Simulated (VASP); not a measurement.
# C (a cell with a defect) in VASP: single point with r2SCAN

Aim: the single point of C (a cell with a defect) with r2SCAN.

Program: VASP 6.6.1. These are calculated values, not measurements. Logs are shortened: lines on timing, memory, paths and dates and some standing lists are left out, and cuts for length are marked.

## (1) The cell of the first run

The cell holds a defect, 25 atoms: a = 5.026 Å, b = 5.026 Å, c = 7.539 Å, α = 60.00°, β = 60.00°, γ = 60.00°.

## (2) Single point, r2SCAN, collinear spin

Contents of POSCAR:

```
C
1.0
    0.0000000000      3.5538030000      3.5538030000
    3.5538030000      0.0000000000      3.5538030000
    5.3307040000      5.3307040000      0.0000000000
C
25
Direct
    0.0032660000      0.0011430000      0.9917450000
    0.0001340000      0.9998050000      0.6621850000
    0.4971720000      0.4951740000      0.3203890000
    0.1247270000      0.1232080000      0.0800470000
    0.1271950000      0.1260160000      0.7454880000
    0.6542840000      0.6497500000      0.3421120000
    0.9994500000      0.9975100000      0.3273460000
    0.5051440000      0.5029980000      0.9976090000
    0.4659370000      0.4663580000      0.7279570000
    0.1269170000      0.1252760000      0.4073430000
    0.6219680000      0.6202190000      0.0817540000
    0.6250580000      0.6236930000      0.7634590000
    0.9915550000      0.4976270000      0.0007740000
    0.4985740000      0.0218180000      0.3108650000
    0.0039020000      0.4957960000      0.6638120000
    0.1377590000      0.6276350000      0.0701430000
    0.6272630000      0.1242280000      0.4121750000
    0.1099450000      0.6233540000      0.7585990000
    0.4991730000      0.9901120000      0.0007650000
    0.0246290000      0.4967420000      0.3097450000
    0.4971510000      0.0026970000      0.6639580000
    0.6296670000      0.1349720000      0.0705990000
    0.1261500000      0.6254100000      0.4120080000
    0.6238980000      0.1098670000      0.7584610000
    0.6143420000      0.6142830000      0.5304740000
```

Contents of INCAR.step1:

```
PREC     = Accurate       # precision mode
ENCUT    = 580            # plane-wave cutoff, eV
ISMEAR   = -1             # smearing method
SIGMA    = 0.05           # smearing width, eV
LREAL    = False          # projectors in reciprocal space
LASPH    = True           # aspherical terms in the spheres
NELM     = 200            # most SCF steps
ISPIN    = 2              # spin polarisation
MAGMOM   = 0 0 0.167 0 0 0.167 0 0 0.167 0 0 0 0 0.167 0 0 0 0 0 0.167 0 0 0 0 0.167 # initial moments
NBANDS   = 72             # bands
NELECT   = 99.0         
ISYM     = 0            
GGA      = PE             # functional
ALGO     = Normal         # electronic algorithm
EDIFF    = 1E-5           # SCF threshold, eV
LWAVE    = True           # write WAVECAR
LCHARG   = False          # write CHGCAR
GGA_COMPAT= False
```

Contents of INCAR.step2:

```
PREC     = Accurate       # precision mode
ENCUT    = 580            # plane-wave cutoff, eV
EDIFF    = 1E-6           # SCF threshold, eV
ISMEAR   = -1             # smearing method
SIGMA    = 0.05           # smearing width, eV
LREAL    = False          # projectors in reciprocal space
LASPH    = True           # aspherical terms in the spheres
NELM     = 200            # most SCF steps
ALGO     = Normal         # electronic algorithm
ISIF     = 2              # what is computed and relaxed
LWAVE    = False          # write WAVECAR
LCHARG   = False          # write CHGCAR
ISPIN    = 2              # spin polarisation
MAGMOM   = 0 0 0.167 0 0 0.167 0 0 0.167 0 0 0 0 0.167 0 0 0 0 0 0.167 0 0 0 0 0.167 # initial moments
LORBIT   = 11             # projections on sites
METAGGA  = R2SCAN         # meta-GGA
LMIXTAU  = True         
NBANDS   = 72             # bands
NELECT   = 99.0         
ISYM     = 0            
ISTART   = 1            
GGA_COMPAT= False
```

Contents of KPOINTS:

```
Automatic mesh
0
Gamma
  1 1 1
  0.25 0.25 0.25
```

Potentials or basis: VASP PAW PBE potentials, release 64 (C).

Started as:

```console
$ cat potpaw_PBE.64/C/POTCAR > POTCAR
$ cp INCAR.step1 INCAR
$ mpirun -np 1 vasp_std > vasp.out
$ cp INCAR.step2 INCAR
$ mpirun -np 1 vasp_std > vasp.out
```

OUTCAR:

```text
PREC = Accurate
   ENCUT = 580
   EDIFF = 1E-6
   ISMEAR = -1
   LREAL = False
   LASPH = True
   NELM = 200
   ISIF = 2
   ISPIN = 2
   LORBIT = 11
   METAGGA = R2SCAN
   NELECT = 99.0
   ISYM = 0
   ISTART = 1

 ion  position               nearest neighbor table
   1  0.003  0.001  0.992-   5 1.52  16 1.53  22 1.53   4 1.54
   2  0.000  1.000  0.662-  24 1.55  18 1.55   5 1.55  10 1.57
   3  0.497  0.495  0.320-   6 1.46  11 1.47  17 1.52  23 1.53
   4  0.125  0.123  0.080-   7 1.52  13 1.54  19 1.54   1 1.54
   5  0.127  0.126  0.745-   1 1.52  15 1.52  21 1.52   2 1.55
   6  0.654  0.650  0.342-  25 1.26   3 1.46  20 1.55  14 1.56
   7  0.999  0.998  0.327-   4 1.52  23 1.53  17 1.53  10 1.54
   8  0.505  0.503  0.998-  12 1.44  11 1.48  16 1.51  22 1.51
   9  0.466  0.466  0.728-  25 1.29  18 1.49  24 1.50  12 1.55
  10  0.127  0.125  0.407-  20 1.53  14 1.53   7 1.54   2 1.57
  11  0.622  0.620  0.082-   3 1.47   8 1.48  13 1.52  19 1.52
  12  0.625  0.624  0.763-   8 1.44   9 1.55  15 1.56  21 1.56  25 1.81
  13  0.992  0.498  0.001-  18 1.49  11 1.52   4 1.54  16 1.56
  14  0.499  0.022  0.311-  22 1.48  10 1.53   6 1.56  17 1.58  25 1.91
  15  0.004  0.496  0.664-   5 1.52  18 1.54  23 1.55  12 1.56
  16  0.138  0.628  0.070-  20 1.48   8 1.51   1 1.53  13 1.56
  17  0.627  0.124  0.412-   3 1.52   7 1.53  21 1.55  14 1.58
  18  0.110  0.623  0.759-  13 1.49   9 1.49  15 1.54   2 1.55
  19  0.499  0.990  0.001-  24 1.49  11 1.52   4 1.54  22 1.56
  20  0.025  0.497  0.310-  16 1.48  10 1.53   6 1.55  23 1.58  25 1.92
  21  0.497  0.003  0.664-   5 1.52  24 1.54  17 1.55  12 1.56
  22  0.630  0.135  0.071-  14 1.48   8 1.51   1 1.53  19 1.56
  23  0.126  0.625  0.412-   3 1.53   7 1.53  15 1.55  20 1.58
  24  0.624  0.110  0.758-  19 1.49   9 1.50  21 1.54   2 1.55
  25  0.614  0.614  0.530-   6 1.26   9 1.29  12 1.81  14 1.91  20 1.92

IMPORTANT INFORMATION: All symmetrisations will be switched off!
NOSYMM: (Re-)initialisation of all symmetry stuff for point group C_1.

----------------------------------------------------------------------------------------

                                     Primitive cell

  volume of cell :     134.6484

  direct lattice vectors                    reciprocal lattice vectors
     0.000000000  3.553803000  3.553803000    -0.140694349  0.140694349  0.140694349
     3.553803000  0.000000000  3.553803000     0.140694349 -0.140694349  0.140694349
     5.330704000  5.330704000  0.000000000     0.093796242  0.093796242 -0.093796242

  length of vectors
     5.025836401  5.025836401  7.538753894     0.243689761  0.243689761  0.162459856

  position of ions in fractional coordinates (direct lattice)
     0.003266000  0.001143000  0.991745000
     0.000134000  0.999805000  0.662185000
     0.497172000  0.495174000  0.320389000
     0.124727000  0.123208000  0.080047000
     0.127195000  0.126016000  0.745488000
     0.654284000  0.649750000  0.342112000
[... 17 lines left out ...]
     0.623898000  0.109867000  0.758461000
     0.614342000  0.614283000  0.530474000

  ion indices of the primitive-cell ions
   primitive index   ion index
                 1           1
                 2           2
                 3           3
                 4           4
                 5           5
                 6           6
[... 17 lines left out ...]
                24          24
                25          25

----------------------------------------------------------------------------------------

 KPOINTS: Automatic mesh

Automatic generation of k-mesh.
 Grid dimensions read from file:
 generate k-points for:    1    1    1

 Generating k-lattice:

  Cartesian coordinates                     Fractional coordinates (reciprocal lattice)
    -0.140694349  0.140694349  0.140694349     1.000000000  0.000000000  0.000000000
     0.140694349 -0.140694349  0.140694349     0.000000000  1.000000000  0.000000000
     0.093796242  0.093796242 -0.093796242     0.000000000  0.000000000  1.000000000

  Length of vectors
     0.243689761  0.243689761  0.162459856

  Shift w.r.t. Gamma in fractional coordinates (k-lattice)
     0.250000000  0.250000000  0.250000000

 Subroutine IBZKPT returns following result:
 ===========================================

 Found      1 irreducible k-points:

 Following reciprocal coordinates:
            Coordinates               Weight
  0.250000  0.250000  0.250000      2.000000
   k-points           NKPTS =      1   k-points in BZ     NKDIM =      1   number of bands    NBANDS=     72
   number of dos      NEDOS =    301   number of ions     NIONS =     25
   total plane-waves  NPLWV =  96000
   dimension x,y,z NGX =    40 NGY =   40 NGZ =   60
   dimension x,y,z NGXF=    80 NGYF=   80 NGZF=  120
   ions per type =              25
   NGX,Y,Z   is equivalent  to a cutoff of  13.23, 13.23, 13.23 a.u.
   NGXF,Y,Z  is equivalent  to a cutoff of  26.46, 26.46, 26.46 a.u.
 SYSTEM =  unknown system
   PREC   = accura    normal or accurate (medium, high low for compatibility)
   ISTART =      1    job   : 0-new  1-cont  2-samecut
   ICHARG =      0    charge: 1-file 2-atom 10-const
   ISPIN  =      2    spin polarized calculation?
   LNONCOLLINEAR =      F non collinear calculations
   LSORBIT =      F    spin-orbit coupling
   LASPH  =      T    aspherical Exc in radial PAW
   ENCUT  =  580.0 eV  42.63 Ry    6.53 a.u.   9.87  9.87 14.80*2*pi/ulx,y,z
   NELM   =    200;   NELMIN=  2; NELMDL=  0     # of ELM steps
   EDIFF  = 0.1E-05   stopping-criterion for ELM
   LREAL  =      F    real-space projection
   EDIFFG = 0.1E-04   stopping-criterion for IOM
   NSW    =      0    number of steps for IOM
   IBRION =     -1    ionic relax: 0-MD 1-quasi-New 2-CG
   NFREE  =      0    steps in history (QN), initial steepest desc. (CG)
   ISIF   =      2    stress and relaxation
   ISYM   =      0    0-nonsym 1-usesym 2-fastsym
   POTIM  = 0.5000    time-step for ionic-motion
   TEBEG  =    0.0;   TEEND  =   0.0 temperature during run
   PSTRESS=    0.0 pullay stress
   NELECT =      99.0000    total number of electrons
   NUPDOWN=      -1.0000    fix difference up-down
   EMIN   =  10.00;   EMAX   =-10.00  energy-range for DOS
   EFERMI =   0.00;   METHOD = LEGACY
   ISMEAR =    -1;   SIGMA  =   0.05  broadening in eV -4-tet -1-fermi 0-gaus
   EFERMI_NEDOS =   21; number of points for ismear=-14 and -15
   IALGO  =     38    algorithm
   IMIX   =      4    mixing-type and parameters
     AMIX     =   0.40;   BMIX     =  1.00
     AMIX_MAG =   1.60;   BMIX_MAG =  1.00
  volume/ion in A,a.u.               =       5.39        36.35
  Fermi-wavevector in a.u.,A,eV,Ry     =   1.477586  2.792233 29.705066  2.183261
  Thomas-Fermi vector in A             =   2.591972
   LORBIT       =     11    0 simple, 1 ext, 2 COOP (PROOUT), +10 PAW based schemes
   METAGGA = R2SCAN    functional components
   LHFCALC =     F    Hartree Fock is set to
   AEXX    =    0.0000 exact exchange contribution
   IVDW    =     0    specifies the selected vdW correction
   LEPSILON=     F    determine dielectric tensor
   LRPA    =     F    only Hartree local field effects (RPA)
 spin polarized calculation
  energy-cutoff  :      580.00
  volume of cell :      134.65
 maximum number of plane-waves:      4257
 NGX is ok and might be reduce to    40

 number of electron      98.9999999 magnetization       1.0000000

 Free energy of the ion-electron system (eV)
  ---------------------------------------------------
  ext. energy  EPLUGINS =         0.00000000
  ---------------------------------------------------
  free energy    TOTEN  =      -237.88387955 eV

  energy without entropy =     -237.88387954  energy(sigma->0) =     -237.88387954

 E-fermi :  11.8499     XC(G=0): -14.4580

 val. band max:       10.8835132512   @ k =   0.2500   0.2500   0.2500
 cond. band min:      12.8150028404   @ k =   0.2500   0.2500   0.2500
 fundamental gap:      1.9314895893
 Fermi energy:        11.8498581537

 spin component 1

 k-point     1 :       0.2500    0.2500    0.2500
  band No.  band energies     occupation
      1     -12.8275      1.00000
      2     -10.1006      1.00000
      3      -9.9493      1.00000
      4      -9.0931      1.00000
      5      -7.7636      1.00000
      6      -7.3357      1.00000
[... 53 lines left out ...]
     60      17.8138      0.00000
     61      17.9386      0.00000
 Fermi energy:        11.8498581537

 spin component 2

 k-point     1 :       0.2500    0.2500    0.2500
  band No.  band energies     occupation
      1     -12.7004      1.00000
      2      -9.9987      1.00000
      3      -9.7964      1.00000
      4      -9.0306      1.00000
      5      -7.6682      1.00000
      6      -7.2819      1.00000
[... 53 lines left out ...]
     60      17.8820      0.00000
     61      17.9916      0.00000
 [bands above 61 left out]

------------------------ aborting loop because EDIFF is reached ----------------------------------------

  FORCE on cell =-STRESS in cart. coord.  units (eV):
  Direction    XX          YY          ZZ          XY          YZ          ZX
  --------------------------------------------------------------------------------------
  -------------------------------------------------------------------------------------
  Total       25.1074867     24.1423940     15.9552418      2.6250889     -6.9916914     -7.5917961
  in kB      298.7531966    287.2695883    189.8509211     31.2358499    -83.1939169    -90.3345432
  external PRESSURE =     258.6245686 kB  Pullay stress =       0.0000000 kB

 VOLUME and BASIS-vectors are now :
 -----------------------------------------------------------------------------
  energy-cutoff  :      580.00
  volume of cell :      134.65
      direct lattice vectors                 reciprocal lattice vectors
     0.000000000  3.553803000  3.553803000    -0.140694349  0.140694349  0.140694349
     3.553803000  0.000000000  3.553803000     0.140694349 -0.140694349  0.140694349
     5.330704000  5.330704000  0.000000000     0.093796242  0.093796242 -0.093796242

 POSITION                                       TOTAL-FORCE (eV/Angst)
 -----------------------------------------------------------------------------------
      5.29076      5.29831      0.01567         0.008381     -0.004599      0.051372
      7.08302      3.53039      3.55359        -0.006762      0.015975      0.041606
      3.46765      3.47475      3.52660         0.036980      0.041124      0.216496
      0.86456      0.86996      0.88111        -0.004817      0.010850     -0.059027
      4.42181      4.42600      0.89986         0.013777      0.025663     -0.039592
      4.13278      4.14889      4.63428         0.510249      0.462078     -0.285917
[... 17 lines left out ...]
      4.43358      6.26034      2.60766         0.110205     -0.024766     -0.065183
      5.01084      5.01105      4.36629        -0.391058     -0.385362     -0.454474
 -----------------------------------------------------------------------------------
    total drift:                               -0.000345     -0.000279      0.000897

  FREE ENERGIE OF THE ION-ELECTRON SYSTEM (eV)
  ---------------------------------------------------
  free  energy   TOTEN  =      -237.8838795482 eV

  energy  without entropy=     -237.8838795399  energy(sigma->0) =     -237.88387954

 total charge

# of ion       s       p       d       tot
------------------------------------------
    1        0.835   1.769   0.000   2.604
    2        0.831   1.723   0.000   2.554
    3        0.849   1.840   0.000   2.689
    4        0.834   1.763   0.000   2.597
    5        0.834   1.777   0.000   2.611
    6        0.888   1.974   0.000   2.861
[... 17 lines left out ...]
   24        0.842   1.769   0.000   2.611
   25        0.993   1.838   0.000   2.831
--------------------------------------------------
tot         21.261  44.703   0.000  65.964

 magnetization (x)

# of ion       s       p       d       tot
------------------------------------------
    1        0.001   0.000   0.000   0.001
    2        0.005   0.001   0.000   0.006
    3        0.014   0.044   0.000   0.058
    4        0.001   0.001   0.000   0.002
    5       -0.000   0.000   0.000  -0.000
    6        0.006  -0.002   0.000   0.004
[... 17 lines left out ...]
   24        0.002   0.005   0.000   0.007
   25        0.093   0.348   0.000   0.441
--------------------------------------------------
tot          0.167   0.528   0.000   0.695
```

It took 4.3 min on 1 thread of Intel Xeon 8481C, shared host; peak memory 0.39 GiB.

Results:

```yaml
Free_energy: -237.8839 eV
Largest_force: 0.745 eV/Å
Net_moment: 1.00 μB per cell
Site_moments: C +0.00, +0.01, +0.06, -0.00, +0.04, +0.03, +0.02, +0.44 (each value once) μB
Valence_electrons_inside_the_program's_atomic_spheres: C 2.60, 2.55, 2.69, 2.61, 2.86, 2.71, 2.85, 2.58, 2.62, 2.63, 2.57, 2.59, 2.56, 2.83 (each value once)
```

Forces on the atoms (eV/Å):
```
C    0.008 -0.005  0.051
C   -0.007  0.016  0.042
C    0.037  0.041  0.216
C   -0.005  0.011 -0.059
C    0.014  0.026 -0.040
C    0.510  0.462 -0.286
C   -0.009 -0.015  0.056
C   -0.083 -0.088  0.247
C   -0.242 -0.217  0.551
C   -0.018  0.008 -0.040
C    0.003 -0.004 -0.173
C    0.190  0.200 -0.249
C   -0.029 -0.071  0.064
C   -0.138 -0.051  0.105
C    0.028 -0.024  0.020
C    0.039  0.120 -0.081
C    0.038 -0.030  0.021
C   -0.032  0.101 -0.053
C   -0.065 -0.026  0.060
C   -0.029 -0.125  0.103
C   -0.014  0.008  0.021
C    0.117  0.039 -0.083
C   -0.033  0.033  0.025
C    0.110 -0.025 -0.065
C   -0.391 -0.385 -0.454
```

Caveat: the k points lie up to 1.53 Å⁻¹ apart, too coarse for converged energies, forces and pressures; the cell carries a net charge on a neutralising background, which shifts energy and pressure; the cell is charged against a uniform background, so pressure and absolute levels hang on convention; the PAW data sets were made with another functional, which shifts forces and pressure a little.
